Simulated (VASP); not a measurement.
# KTmI4 (I4/mmm) in VASP: single point with PBE

Aim: the single point of KTmI4 with PBE.

Program: VASP 6.6.1. These are calculated values, not measurements. Logs are shortened: lines on timing, memory, paths and dates and some standing lists are left out, and cuts for length are marked.

## 1. The cell of the first run

Symmetry: I4/mmm, No. 139, tetragonal system. Conventional cell: a = 9.384 Å, b = 9.384 Å, c = 8.143 Å, α = 90.00°, β = 90.00°, γ = 90.00°. K (site symmetry 4/mmm) has 4 I at 3.16 Å and 2 Tm at 4.07 Å within 4.2 Å. Tm (site symmetry 4/mmm) has 2 K at 4.07 Å and 16 I at 4.93 to 5.16 Å within 5.3 Å. Within 4.0 Å of I (site symmetry m2m) lie 1 I at 3.06 Å and 1 K at 3.16 Å.

The cell was generated, and may not be a known phase.

## 2. Single point, PBE

The input, INCAR:

```
PREC     = Accurate       # precision mode
ENCUT    = 690            # plane-wave cutoff, eV
EDIFF    = 1E-6           # SCF threshold, eV
ISMEAR   = 0              # smearing method
SIGMA    = 0.15           # smearing width, eV
LREAL    = F              # projectors in reciprocal space
LASPH    = T              # aspherical terms in the spheres
NELM     = 300            # most SCF steps
ALGO     = All            # electronic algorithm
ISIF     = 2              # what is computed and relaxed
LWAVE    = F              # write WAVECAR
LCHARG   = F              # write CHGCAR
GGA      = PE             # functional
NBANDS   = 39             # bands
GGA_COMPAT= F            
LMAXMIX  = 6              # l up to which the mixer works
ISEARCH  = 1            
KPAR     = 2
```

The input, KPOINTS:

```
regular mesh
0
Gamma
  2 2 2
```

The input, POSCAR:

```
KTmI4
1.0
   -4.6918918717      4.6918918717      4.0715695110
    4.6918918717     -4.6918918717      4.0715695110
    4.6918918717      4.6918918717     -4.0715695110
K Tm I
1 1 4
Direct
    0.5000000000      0.5000000000      0.0000000000
    0.0000000000      0.0000000000      0.0000000000
    0.5000000000      0.1629912047      0.6629912047
    0.5000000000      0.8370087953      0.3370087953
    0.1629912047      0.5000000000      0.6629912047
    0.8370087953      0.5000000000      0.3370087953
```

Potentials or basis: VASP PAW PBE potentials, release 64 (K_sv, Tm, I).

Command:

```
$ cat potpaw_PBE.64/K_sv/POTCAR potpaw_PBE.64/Tm/POTCAR potpaw_PBE.64/I/POTCAR > POTCAR
$ mpirun -np 4 vasp_std > vasp.out
```

OUTCAR:

```text
PREC = Accurate
   ENCUT = 690
   EDIFF = 1E-6
   ISMEAR = 0
   LREAL = F
   LASPH = T
   NELM = 300
   ISIF = 2
   GGA = PE

 ion  position               nearest neighbor table
   1  0.500  0.500  0.000-   3 3.16   4 3.16   5 3.16   6 3.16
   2  0.000  0.000  0.000-
   3  0.500  0.163  0.663-   4 3.06   1 3.16
   4  0.500  0.837  0.337-   3 3.06   1 3.16
   5  0.163  0.500  0.663-   6 3.06   1 3.16
   6  0.837  0.500  0.337-   5 3.06   1 3.16

  LATTYP: Found a body centered tetragonal cell.
 ALAT       =     9.3837837434
 C/A-ratio  =     0.8677884364

  Lattice vectors:

 A1 = (  -4.6918918717,   4.6918918717,   4.0715695110)
 A2 = (   4.6918918717,  -4.6918918717,   4.0715695110)
 A3 = (   4.6918918717,   4.6918918717,  -4.0715695110)

Analysis of symmetry for initial positions (statically):
=====================================================================
 Subroutine PRICEL returns:
 Original cell was already a primitive cell.

 Routine SETGRP: Setting up the symmetry group for a
 body centered tetragonal supercell.

 Subroutine GETGRP returns: Found 16 space group operations
 (whereof 16 operations were pure point group operations)
 out of a pool of 16 trial point group operations.

The static configuration has the point symmetry D_4h.

Analysis of symmetry for dynamics (positions and initial velocities):
=====================================================================
 Subroutine PRICEL returns:
 Original cell was already a primitive cell.

 Routine SETGRP: Setting up the symmetry group for a
 body centered tetragonal supercell.

 Subroutine GETGRP returns: Found 16 space group operations
 (whereof 16 operations were pure point group operations)
 out of a pool of 16 trial point group operations.

The dynamic configuration has the point symmetry D_4h.

 Subroutine INISYM returns: Found 16 space group operations
 (whereof 16 operations are pure point group operations),
 and found     1 'primitive' translations

----------------------------------------------------------------------------------------

                                     Primitive cell

  volume of cell :     358.5237

  direct lattice vectors                    reciprocal lattice vectors
    -4.691891872  4.691891872  4.071569511     0.000000000  0.106566821  0.122802767
     4.691891872 -4.691891872  4.071569511     0.106566821  0.000000000  0.122802767
     4.691891872  4.691891872 -4.071569511     0.106566821  0.106566821  0.000000000

  length of vectors
     7.784945533  7.784945533  7.784945533     0.162594609  0.162594609  0.150708243

  position of ions in fractional coordinates (direct lattice)
     0.500000000  0.500000000  0.000000000
     0.000000000  0.000000000  0.000000000
     0.500000000  0.162991205  0.662991205
     0.500000000  0.837008795  0.337008795
     0.162991205  0.500000000  0.662991205
     0.837008795  0.500000000  0.337008795

  ion indices of the primitive-cell ions
   primitive index   ion index
                 1           1
                 2           2
                 3           3
                 4           4
                 5           5
                 6           6

----------------------------------------------------------------------------------------

 KPOINTS: regular mesh

Automatic generation of k-mesh.
 Grid dimensions read from file:
 generate k-points for:    2    2    2

 Generating k-lattice:

  Cartesian coordinates                     Fractional coordinates (reciprocal lattice)
     0.000000000  0.053283410  0.061401383     0.500000000  0.000000000  0.000000000
     0.053283410  0.000000000  0.061401383     0.000000000  0.500000000  0.000000000
     0.053283410  0.053283410  0.000000000     0.000000000  0.000000000  0.500000000

  Length of vectors
     0.081297304  0.081297304  0.075354122

  Shift w.r.t. Gamma in fractional coordinates (k-lattice)
     0.000000000  0.000000000  0.000000000

 Subroutine IBZKPT returns following result:
 ===========================================

 Found      4 irreducible k-points:

 Following reciprocal coordinates:
            Coordinates               Weight
  0.000000  0.000000  0.000000      1.000000
  0.500000  0.000000  0.000000      4.000000
  0.500000  0.500000  0.000000      2.000000
  0.500000  0.500000  0.500000      1.000000
   k-points           NKPTS =      4   k-points in BZ     NKDIM =      4   number of bands    NBANDS=     40
   number of dos      NEDOS =    301   number of ions     NIONS =      6
   total plane-waves  NPLWV = 343000
   dimension x,y,z NGX =    70 NGY =   70 NGZ =   70
   dimension x,y,z NGXF=   140 NGYF=  140 NGZF=  140
   ions per type =               1   1   4
   NGX,Y,Z   is equivalent  to a cutoff of  14.95, 14.95, 14.95 a.u.
   NGXF,Y,Z  is equivalent  to a cutoff of  29.90, 29.90, 29.90 a.u.
 SYSTEM =  unknown system
   PREC   = accura    normal or accurate (medium, high low for compatibility)
   ISTART =      0    job   : 0-new  1-cont  2-samecut
   ICHARG =      2    charge: 1-file 2-atom 10-const
   ISPIN  =      1    spin polarized calculation?
   LNONCOLLINEAR =      F non collinear calculations
   LSORBIT =      F    spin-orbit coupling
   LASPH  =      T    aspherical Exc in radial PAW
   ENCUT  =  690.0 eV  50.71 Ry    7.12 a.u.  16.67 16.67 16.67*2*pi/ulx,y,z
   NELM   =    300;   NELMIN=  2; NELMDL= -5     # of ELM steps
   EDIFF  = 0.1E-05   stopping-criterion for ELM
   LREAL  =      F    real-space projection
   EDIFFG = 0.1E-04   stopping-criterion for IOM
   NSW    =      0    number of steps for IOM
   IBRION =     -1    ionic relax: 0-MD 1-quasi-New 2-CG
   NFREE  =      0    steps in history (QN), initial steepest desc. (CG)
   ISIF   =      2    stress and relaxation
   ISYM   =      2    0-nonsym 1-usesym 2-fastsym
   POTIM  = 0.5000    time-step for ionic-motion
   TEBEG  =    0.0;   TEEND  =   0.0 temperature during run
   PSTRESS=    0.0 pullay stress
   NELECT =      60.0000    total number of electrons
   NUPDOWN=      -1.0000    fix difference up-down
   EMIN   =  10.00;   EMAX   =-10.00  energy-range for DOS
   EFERMI =   0.00;   METHOD = LEGACY
   ISMEAR =     0;   SIGMA  =   0.15  broadening in eV -4-tet -1-fermi 0-gaus
   EFERMI_NEDOS =   21; number of points for ismear=-14 and -15
   IALGO  =     58    algorithm
   IMIX   =      4    mixing-type and parameters
     AMIX     =   0.40;   BMIX     =  1.00
     AMIX_MAG =   1.60;   BMIX_MAG =  1.00
  volume/ion in A,a.u.               =      59.75       403.24
  Fermi-wavevector in a.u.,A,eV,Ry     =   0.902165  1.704845 11.073804  0.813902
  Thomas-Fermi vector in A             =   2.025335
   LORBIT       =      0    0 simple, 1 ext, 2 COOP (PROOUT), +10 PAW based schemes
   GGA     = PE    functional components
   LHFCALC =     F    Hartree Fock is set to
   AEXX    =    0.0000 exact exchange contribution
   IVDW    =     0    specifies the selected vdW correction
   LEPSILON=     F    determine dielectric tensor
   LRPA    =     F    only Hartree local field effects (RPA)
 non-spin polarized calculation
 Gauss-broadening in eV      SIGMA  =   0.15
  energy-cutoff  :      690.00
  volume of cell :      358.52
 maximum number of plane-waves:     14792
 NGX is ok and might be reduce to    70

 number of electron      59.9999997 magnetization

 Free energy of the ion-electron system (eV)
  ---------------------------------------------------
  ext. energy  EPLUGINS =         0.00000000
  ---------------------------------------------------
  free energy    TOTEN  =       -11.28232417 eV

  energy without entropy =      -10.97027862  energy(sigma->0) =      -11.12630140

 E-fermi :   0.3046     XC(G=0):  -6.5098

 val. band max:        0.1549438558   @ k =   0.5000   0.0000   0.0000
 cond. band min:       0.3083533914   @ k =   0.5000   0.5000   0.0000
 fundamental gap:      0.1534095355
 Fermi energy:         0.3046451638

 k-point     1 :       0.0000    0.0000    0.0000
  band No.  band energies     occupation
      1     -50.4827      2.00000
      2     -29.8557      2.00000
      3     -24.0540      2.00000
      4     -24.0410      2.00000
      5     -24.0410      2.00000
      6     -13.4747      2.00000
[... 32 lines left out ...]
     39       4.1871      0.00000
     40       4.1872      0.00000

 k-point     2 :       0.5000    0.0000    0.0000
  band No.  band energies     occupation
      1     -50.4827      2.00000
      2     -29.8557      2.00000
      3     -24.0539      2.00000
      4     -24.0410      2.00000
      5     -24.0410      2.00000
      6     -13.4921      2.00000
[... 32 lines left out ...]
     39       3.4210      0.00000
     40       4.1660      0.00000

 k-point     3 :       0.5000    0.5000    0.0000
  band No.  band energies     occupation
      1     -50.4827      2.00000
      2     -29.8557      2.00000
      3     -24.0540      2.00000
      4     -24.0410      2.00000
      5     -24.0410      2.00000
      6     -13.4953      2.00000
[... 32 lines left out ...]
     39       3.5154      0.00000
     40       3.8110      0.00000

 k-point     4 :       0.5000    0.5000    0.5000
  band No.  band energies     occupation
      1     -50.4827      2.00000
      2     -29.8557      2.00000
      3     -24.0540      2.00000
      4     -24.0410      2.00000
      5     -24.0410      2.00000
      6     -13.4748      2.00000
[... 32 lines left out ...]
     39       4.0679      0.00000
     40       4.0680      0.00000

------------------------ aborting loop because EDIFF is reached ----------------------------------------

  FORCE on cell =-STRESS in cart. coord.  units (eV):
  Direction    XX          YY          ZZ          XY          YZ          ZX
  --------------------------------------------------------------------------------------
  -------------------------------------------------------------------------------------
  Total        0.8165681      0.8165681      0.4384931      0.0000000      0.0000000      0.0000000
  in kB        3.6490948      3.6490948      1.9595460      0.0000000      0.0000000      0.0000000
  external PRESSURE =       3.0859119 kB  Pullay stress =       0.0000000 kB

 VOLUME and BASIS-vectors are now :
 -----------------------------------------------------------------------------
  energy-cutoff  :      690.00
  volume of cell :      358.52
      direct lattice vectors                 reciprocal lattice vectors
    -4.691891872  4.691891872  4.071569511     0.000000000  0.106566821  0.122802767
     4.691891872 -4.691891872  4.071569511     0.106566821  0.000000000  0.122802767
     4.691891872  4.691891872 -4.071569511     0.106566821  0.106566821  0.000000000

 POSITION                                       TOTAL-FORCE (eV/Angst)
 -----------------------------------------------------------------------------------
      0.00000      0.00000      4.07157         0.000000     -0.000000      0.000000
      0.00000      0.00000      0.00000        -0.000000     -0.000000     -0.000000
      1.52947      4.69189      0.00000         0.243979      0.000000     -0.000000
      3.16242      0.00000      4.07157        -0.243979      0.000000     -0.000000
      4.69189      1.52947      0.00000         0.000000      0.243979     -0.000000
      0.00000      3.16242      4.07157         0.000000     -0.243979     -0.000000
 -----------------------------------------------------------------------------------
    total drift:                                0.000000     -0.000000     -0.000000

  FREE ENERGIE OF THE ION-ELECTRON SYSTEM (eV)
  ---------------------------------------------------
  free  energy   TOTEN  =       -11.2823241737 eV

  energy  without entropy=      -10.9703145423  energy(sigma->0) =      -11.12631936
```

It took 5.2 min on 4 MPI ranks of Intel Xeon 6975P-C (Granite Rapids), shared host; peak memory 0.55 GiB.

What came out:

| Item | Value |
| --- | --- |
| Free energy | -11.2823 eV |
| Pressure | 0.3 GPa |
| Largest force | 0.244 eV/Å |
| Band gap on the k mesh | 0.15 eV |

Forces on the atoms (eV/Å):
```
K    0.000  0.000  0.000
Tm   0.000  0.000  0.000
I    0.244  0.000  0.000
I   -0.244  0.000  0.000
I    0.000  0.244  0.000
I    0.000 -0.244  0.000
```

Levels at points of the mesh, in eV from the valence-band top:
```
           k point  band 28  band 29  band 30  band 31  band 32  band 33
(0.00, 0.00, 0.00)     0.00     0.00     0.00     0.20     0.20     2.28
(0.50, 0.00, 0.00)     0.00     0.00     0.00     0.25     0.24     2.54
(0.50, 0.50, 0.00)     0.00     0.00     0.00     0.15     0.33     2.48
(0.50, 0.50, 0.50)     0.00     0.00     0.00     0.21     0.21     2.27
```

Caveat: the k points lie up to 0.51 Å⁻¹ apart; spin-orbit coupling is left out, which moves the levels of the heavy elements; semilocal functionals describe open f shells poorly, which spoils levels, moments and volumes.
